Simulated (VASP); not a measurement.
# AlIr6 (Pm-3m) in VASP: single point with PBE

Aim: the single point of AlIr6 with PBE.

All numbers are computed with VASP 6.6.1; they aren't measurements. Logs are shortened: lines on timing, memory, paths and dates and some standing lists are left out, and cuts for length are marked.

**1. The cell of the first run**

It takes space group Pm-3m (No. 221, cubic). Conventional cell: a = 4.563 Å, b = 4.563 Å, c = 4.563 Å, α = 90.00°, β = 90.00°, γ = 90.00°. Al (site symmetry m-3m) has 24 Ir at 3.36 Å and 6 Al at 4.56 Å within 4.6 Å. Within 2.5 Å of Ir (site symmetry 4mm) lie 5 Ir at 1.89 Å.

The cell was generated, and may not be a known phase.

**2. Single point, PBE**

Input file INCAR:

```
SYSTEM = AlIr6
PREC = Accurate
ENCUT = 500
EDIFF = 1E-6
ISMEAR = 0
SIGMA = 0.1
LREAL = .False.
LASPH = .True.
NELM = 120
ALGO = Normal
ISIF = 2
LWAVE = .False.
LCHARG = .False.
GGA = PE
NBANDS = 38
GGA_COMPAT = .False.
```

Input file KPOINTS:

```
Automatic mesh
0
Gamma
  4 4 4
  0 0 0
```

Input file POSCAR:

```
AlIr6
1.0
    4.5633727100      0.0000000000      0.0000000000
    0.0000000000      4.5633727100      0.0000000000
    0.0000000000      0.0000000000      4.5633727100
Al Ir
1 6
Direct
    0.0000000000      0.0000000000      0.0000000000
    0.2070000000      0.5000000000      0.5000000000
    0.5000000000      0.2070000000      0.5000000000
    0.7930000000      0.5000000000      0.5000000000
    0.5000000000      0.7930000000      0.5000000000
    0.5000000000      0.5000000000      0.2070000000
    0.5000000000      0.5000000000      0.7930000000
```

Potentials or basis: VASP PAW PBE potentials, release 64 (Al, Ir).

Started as:

```
cat potpaw_PBE.64/Al/POTCAR potpaw_PBE.64/Ir/POTCAR > POTCAR
mpirun -np 1 vasp_std > vasp.out
```

OUTCAR:

```text
SYSTEM = AlIr6
   PREC = Accurate
   ENCUT = 500
   EDIFF = 1E-6
   ISMEAR = 0
   LREAL = .False.
   LASPH = .True.
   NELM = 120
   ISIF = 2
   GGA = PE

 ion  position               nearest neighbor table
   1  0.000  0.000  0.000-   6 3.36   7 3.36   6 3.36   7 3.36   6 3.36   7 3.36   6 3.36   7 3.36
                             4 3.36   5 3.36   2 3.36   4 3.36   4 3.36   5 3.36   2 3.36   4 3.36
   2  0.207  0.500  0.500-   4 1.89   3 1.89   5 1.89   6 1.89   7 1.89   4 2.67   1 3.36   1 3.36
                             1 3.36   1 3.36
   3  0.500  0.207  0.500-   5 1.89   4 1.89   2 1.89   6 1.89   7 1.89   5 2.67   1 3.36   1 3.36
                             1 3.36   1 3.36
   4  0.793  0.500  0.500-   2 1.89   3 1.89   5 1.89   6 1.89   7 1.89   2 2.67   1 3.36   1 3.36
                             1 3.36   1 3.36
   5  0.500  0.793  0.500-   3 1.89   2 1.89   4 1.89   6 1.89   7 1.89   3 2.67   1 3.36   1 3.36
                             1 3.36   1 3.36
   6  0.500  0.500  0.207-   7 1.89   3 1.89   4 1.89   5 1.89   2 1.89   7 2.67   1 3.36   1 3.36
                             1 3.36   1 3.36
   7  0.500  0.500  0.793-   6 1.89   3 1.89   4 1.89   5 1.89   2 1.89   6 2.67   1 3.36   1 3.36
                             1 3.36   1 3.36

  LATTYP: Found a simple cubic cell.
 ALAT       =     4.5633727100

  Lattice vectors:

 A1 = (   4.5633727100,   0.0000000000,   0.0000000000)
 A2 = (   0.0000000000,   4.5633727100,   0.0000000000)
 A3 = (   0.0000000000,   0.0000000000,   4.5633727100)

Analysis of symmetry for initial positions (statically):
=====================================================================
 Subroutine PRICEL returns:
 Original cell was already a primitive cell.

 Routine SETGRP: Setting up the symmetry group for a
 simple cubic supercell.

 Subroutine GETGRP returns: Found 48 space group operations
 (whereof 48 operations were pure point group operations)
 out of a pool of 48 trial point group operations.

The static configuration has the point symmetry O_h .

Analysis of symmetry for dynamics (positions and initial velocities):
=====================================================================
 Subroutine PRICEL returns:
 Original cell was already a primitive cell.

 Routine SETGRP: Setting up the symmetry group for a
 simple cubic supercell.

 Subroutine GETGRP returns: Found 48 space group operations
 (whereof 48 operations were pure point group operations)
 out of a pool of 48 trial point group operations.

The dynamic configuration has the point symmetry O_h .

 Subroutine INISYM returns: Found 48 space group operations
 (whereof 48 operations are pure point group operations),
 and found     1 'primitive' translations

----------------------------------------------------------------------------------------

                                     Primitive cell

  volume of cell :      95.0294

  direct lattice vectors                    reciprocal lattice vectors
     4.563372710  0.000000000  0.000000000     0.219136166  0.000000000  0.000000000
     0.000000000  4.563372710  0.000000000     0.000000000  0.219136166  0.000000000
     0.000000000  0.000000000  4.563372710     0.000000000  0.000000000  0.219136166

  length of vectors
     4.563372710  4.563372710  4.563372710     0.219136166  0.219136166  0.219136166

  position of ions in fractional coordinates (direct lattice)
     0.000000000  0.000000000  0.000000000
     0.207000000  0.500000000  0.500000000
     0.500000000  0.207000000  0.500000000
     0.793000000  0.500000000  0.500000000
     0.500000000  0.793000000  0.500000000
     0.500000000  0.500000000  0.207000000
     0.500000000  0.500000000  0.793000000

  ion indices of the primitive-cell ions
   primitive index   ion index
                 1           1
                 2           2
                 3           3
                 4           4
                 5           5
                 6           6
                 7           7

----------------------------------------------------------------------------------------

 KPOINTS: Automatic mesh

Automatic generation of k-mesh.
 Grid dimensions read from file:
 generate k-points for:    4    4    4

 Generating k-lattice:

  Cartesian coordinates                     Fractional coordinates (reciprocal lattice)
     0.054784042  0.000000000  0.000000000     0.250000000  0.000000000  0.000000000
     0.000000000  0.054784042  0.000000000     0.000000000  0.250000000  0.000000000
     0.000000000  0.000000000  0.054784042     0.000000000  0.000000000  0.250000000

  Length of vectors
     0.054784042  0.054784042  0.054784042

  Shift w.r.t. Gamma in fractional coordinates (k-lattice)
     0.000000000  0.000000000  0.000000000

 Subroutine IBZKPT returns following result:
 ===========================================

 Found     10 irreducible k-points:

 Following reciprocal coordinates:
            Coordinates               Weight
  0.000000  0.000000  0.000000      1.000000
  0.250000  0.000000  0.000000      6.000000
  0.500000  0.000000  0.000000      3.000000
  0.250000  0.250000  0.000000     12.000000
  0.500000  0.250000  0.000000     12.000000
  0.500000  0.500000  0.000000      3.000000
  0.250000  0.250000  0.250000      8.000000
  0.500000  0.250000  0.250000     12.000000
  0.500000  0.500000  0.250000      6.000000
  0.500000  0.500000  0.500000      1.000000
   k-points           NKPTS =     10   k-points in BZ     NKDIM =     10   number of bands    NBANDS=     38
   number of dos      NEDOS =    301   number of ions     NIONS =      7
   total plane-waves  NPLWV =  46656
   dimension x,y,z NGX =    36 NGY =   36 NGZ =   36
   dimension x,y,z NGXF=    72 NGYF=   72 NGZF=   72
   ions per type =               1   6
   NGX,Y,Z   is equivalent  to a cutoff of  13.11, 13.11, 13.11 a.u.
   NGXF,Y,Z  is equivalent  to a cutoff of  26.23, 26.23, 26.23 a.u.
 SYSTEM =  AlIr6
   PREC   = accura    normal or accurate (medium, high low for compatibility)
   ISTART =      0    job   : 0-new  1-cont  2-samecut
   ICHARG =      2    charge: 1-file 2-atom 10-const
   ISPIN  =      1    spin polarized calculation?
   LNONCOLLINEAR =      F non collinear calculations
   LSORBIT =      F    spin-orbit coupling
   LASPH  =      T    aspherical Exc in radial PAW
   ENCUT  =  500.0 eV  36.75 Ry    6.06 a.u.   8.32  8.32  8.32*2*pi/ulx,y,z
   NELM   =    120;   NELMIN=  2; NELMDL= -5     # of ELM steps
   EDIFF  = 0.1E-05   stopping-criterion for ELM
   LREAL  =      F    real-space projection
   EDIFFG = 0.1E-04   stopping-criterion for IOM
   NSW    =      0    number of steps for IOM
   IBRION =     -1    ionic relax: 0-MD 1-quasi-New 2-CG
   NFREE  =      0    steps in history (QN), initial steepest desc. (CG)
   ISIF   =      2    stress and relaxation
   ISYM   =      2    0-nonsym 1-usesym 2-fastsym
   POTIM  = 0.5000    time-step for ionic-motion
   TEBEG  =    0.0;   TEEND  =   0.0 temperature during run
   PSTRESS=    0.0 pullay stress
   NELECT =      57.0000    total number of electrons
   NUPDOWN=      -1.0000    fix difference up-down
   EMIN   =  10.00;   EMAX   =-10.00  energy-range for DOS
   EFERMI =   0.00;   METHOD = LEGACY
   ISMEAR =     0;   SIGMA  =   0.10  broadening in eV -4-tet -1-fermi 0-gaus
   EFERMI_NEDOS =   21; number of points for ismear=-14 and -15
   IALGO  =     38    algorithm
   IMIX   =      4    mixing-type and parameters
     AMIX     =   0.40;   BMIX     =  1.00
     AMIX_MAG =   1.60;   BMIX_MAG =  1.00
  volume/ion in A,a.u.               =      13.58        91.61
  Fermi-wavevector in a.u.,A,eV,Ry     =   1.380640  2.609032 25.934981  1.906167
  Thomas-Fermi vector in A             =   2.505499
   LORBIT       =      0    0 simple, 1 ext, 2 COOP (PROOUT), +10 PAW based schemes
   GGA     = PE    functional components
   LHFCALC =     F    Hartree Fock is set to
   AEXX    =    0.0000 exact exchange contribution
   IVDW    =     0    specifies the selected vdW correction
   LEPSILON=     F    determine dielectric tensor
   LRPA    =     F    only Hartree local field effects (RPA)
 non-spin polarized calculation
 Gauss-broadening in eV      SIGMA  =   0.10
  energy-cutoff  :      500.00
  volume of cell :       95.03
 maximum number of plane-waves:      2469
 NGX is ok and might be reduce to    36

 number of electron      57.0000009 magnetization

 Free energy of the ion-electron system (eV)
  ---------------------------------------------------
  ext. energy  EPLUGINS =         0.00000000
  ---------------------------------------------------
  free energy    TOTEN  =        46.46651367 eV

  energy without entropy =       46.48092299  energy(sigma->0) =       46.47371833

 E-fermi :  12.3391     XC(G=0): -12.8199

 val. band max:       12.1361685744   @ k =   0.0000   0.0000   0.0000
 cond. band min:      12.3524532200   @ k =   0.5000   0.0000   0.0000
 fundamental gap:      0.2162846456
 Fermi energy:        12.3391136379

 k-point     1 :       0.0000    0.0000    0.0000
  band No.  band energies     occupation
      1      -9.5381      2.00000
      2      -1.2115      2.00000
      3      -1.2115      2.00000
      4      -1.2115      2.00000
      5      -0.8759      2.00000
      6       0.1803      2.00000
[... 30 lines left out ...]
     37      18.7842      0.00000
     38      19.6141      0.00000

 k-point     2 :       0.2500    0.0000    0.0000
  band No.  band energies     occupation
      1      -8.9387      2.00000
      2      -2.0898      2.00000
      3      -1.7240      2.00000
      4      -1.7240      2.00000
      5      -1.0726      2.00000
      6      -0.0187      2.00000
[... 30 lines left out ...]
     37      17.6842      0.00000
     38      18.7508      0.00000

 k-point     3 :       0.5000    0.0000    0.0000
  band No.  band energies     occupation
      1      -8.1319      2.00000
      2      -3.2195      2.00000
      3      -2.1390      2.00000
      4      -2.1390      2.00000
      5      -1.2331      2.00000
      6      -0.0719      2.00000
[... 30 lines left out ...]
     37      17.7053      0.00000
     38      17.7053      0.00000

 k-point     4 :       0.2500    0.2500    0.0000
  band No.  band energies     occupation
      1      -8.3206      2.00000
      2      -2.8162      2.00000
      3      -1.8122      2.00000
      4      -1.7018      2.00000
      5      -1.2580      2.00000
      6      -1.2401      2.00000
[... 30 lines left out ...]
     37      17.2015      0.00000
     38      17.4949      0.00000

 k-point     5 :       0.5000    0.2500    0.0000
  band No.  band energies     occupation
      1      -7.4660      2.00000
      2      -3.4862      2.00000
      3      -2.3083      2.00000
      4      -2.1136      2.00000
      5      -1.4859      2.00000
      6      -1.4152      2.00000
[... 30 lines left out ...]
     37      16.6790      0.00000
     38      17.3764      0.00000

 k-point     6 :       0.5000    0.5000    0.0000
  band No.  band energies     occupation
      1      -6.4945      2.00000
      2      -3.7568      2.00000
      3      -2.3854      2.00000
      4      -2.3854      2.00000
      5      -2.0765      2.00000
      6      -2.0765      2.00000
[... 30 lines left out ...]
     37      17.0900      0.00000
     38      17.0900      0.00000

 k-point     7 :       0.2500    0.2500    0.2500
  band No.  band energies     occupation
      1      -7.6841      2.00000
      2      -2.8994      2.00000
      3      -2.5983      2.00000
      4      -2.5983      2.00000
      5      -1.4502      2.00000
      6      -0.6152      2.00000
[... 30 lines left out ...]
     37      16.7833      0.00000
     38      16.8339      0.00000

 k-point     8 :       0.5000    0.2500    0.2500
  band No.  band energies     occupation
      1      -6.7764      2.00000
      2      -3.5430      2.00000
      3      -3.0625      2.00000
      4      -2.6098      2.00000
      5      -1.6738      2.00000
      6      -1.5413      2.00000
[... 30 lines left out ...]
     37      16.6108      0.00000
     38      16.9796      0.00000

 k-point     9 :       0.5000    0.5000    0.2500
  band No.  band energies     occupation
      1      -5.7256      2.00000
      2      -3.7404      2.00000
      3      -3.2753      2.00000
      4      -3.2753      2.00000
      5      -1.8073      2.00000
      6      -1.4340      2.00000
[... 30 lines left out ...]
     37      16.3715      0.00000
     38      16.7689      0.00000

 k-point    10 :       0.5000    0.5000    0.5000
  band No.  band energies     occupation
      1      -4.4280      2.00000
      2      -3.7228      2.00000
      3      -3.7228      2.00000
      4      -3.7228      2.00000
      5      -1.9958      2.00000
      6      -1.2194      2.00000
[... 30 lines left out ...]
     37      16.4449      0.00000
     38      17.1333      0.00000

------------------------ aborting loop because EDIFF is reached ----------------------------------------

  FORCE on cell =-STRESS in cart. coord.  units (eV):
  Direction    XX          YY          ZZ          XY          YZ          ZX
  --------------------------------------------------------------------------------------
  -------------------------------------------------------------------------------------
  Total      271.9770305    271.9770305    271.9770305     -0.0000000     -0.0000000      0.0000000
  in kB     4585.4819425   4585.4819425   4585.4819425     -0.0000000     -0.0000000      0.0000000
  external PRESSURE =    4585.4819425 kB  Pullay stress =       0.0000000 kB

 VOLUME and BASIS-vectors are now :
 -----------------------------------------------------------------------------
  energy-cutoff  :      500.00
  volume of cell :       95.03
      direct lattice vectors                 reciprocal lattice vectors
     4.563372710  0.000000000  0.000000000     0.219136166  0.000000000  0.000000000
     0.000000000  4.563372710  0.000000000     0.000000000  0.219136166  0.000000000
     0.000000000  0.000000000  4.563372710     0.000000000  0.000000000  0.219136166

 POSITION                                       TOTAL-FORCE (eV/Angst)
 -----------------------------------------------------------------------------------
      0.00000      0.00000      0.00000         0.000000     -0.000000      0.000000
      0.94462      2.28169      2.28169       -54.335994     -0.000000     -0.000000
      2.28169      0.94462      2.28169         0.000000    -54.335994      0.000000
      3.61875      2.28169      2.28169        54.335994     -0.000000     -0.000000
      2.28169      3.61875      2.28169        -0.000000     54.335994      0.000000
      2.28169      2.28169      0.94462        -0.000000     -0.000000    -54.335994
      2.28169      2.28169      3.61875         0.000000     -0.000000     54.335994
 -----------------------------------------------------------------------------------
    total drift:                                0.000000      0.000000      0.000000

  FREE ENERGIE OF THE ION-ELECTRON SYSTEM (eV)
  ---------------------------------------------------
  free  energy   TOTEN  =        46.4665136677 eV

  energy  without entropy=       46.4809229925  energy(sigma->0) =       46.47371833
```

Run time: 22 s. Hardware: 1 thread of Intel Xeon 8481C, shared host; peak memory 0.21 GiB.

What came out:

* Free energy: 46.4665 eV
* Pressure: 458.5 GPa
* Largest force: 54.336 eV/Å
* Band gap on the k mesh: zero (an odd number of electrons rules out a gap without spin polarisation)

Forces on the atoms (eV/Å):
```
Al    0.000   0.000   0.000
Ir  -54.336   0.000   0.000
Ir    0.000 -54.336   0.000
Ir   54.336   0.000   0.000
Ir    0.000  54.336   0.000
Ir    0.000   0.000 -54.336
Ir    0.000   0.000  54.336
```

Levels at points of the mesh, in eV from the Fermi level:
```
           k point  band 26  band 27  band 28  band 29  band 30  band 31
(0.00, 0.00, 0.00)    -1.93    -0.20    -0.20    -0.20     0.02     0.02
(0.50, 0.00, 0.00)    -1.71     0.01     0.03     0.41     0.41     0.52
(0.50, 0.50, 0.00)    -1.34    -1.19    -0.32    -0.32     0.76     0.76
(0.50, 0.50, 0.50)    -2.52    -1.40    -1.40    -1.40    -1.01    -1.01
```

Caveat: atoms lie so close that the PAW spheres overlap strongly, which falsifies energies and pressures; the cell stands under pressure; spin-orbit coupling is left out, which moves the levels of the heavy elements; forces of over 1 eV/Å act on the atoms, so gaps and moduli don't describe the material at rest.

The gap in the log of VASP goes by the Fermi energy; the results here count the filled bands.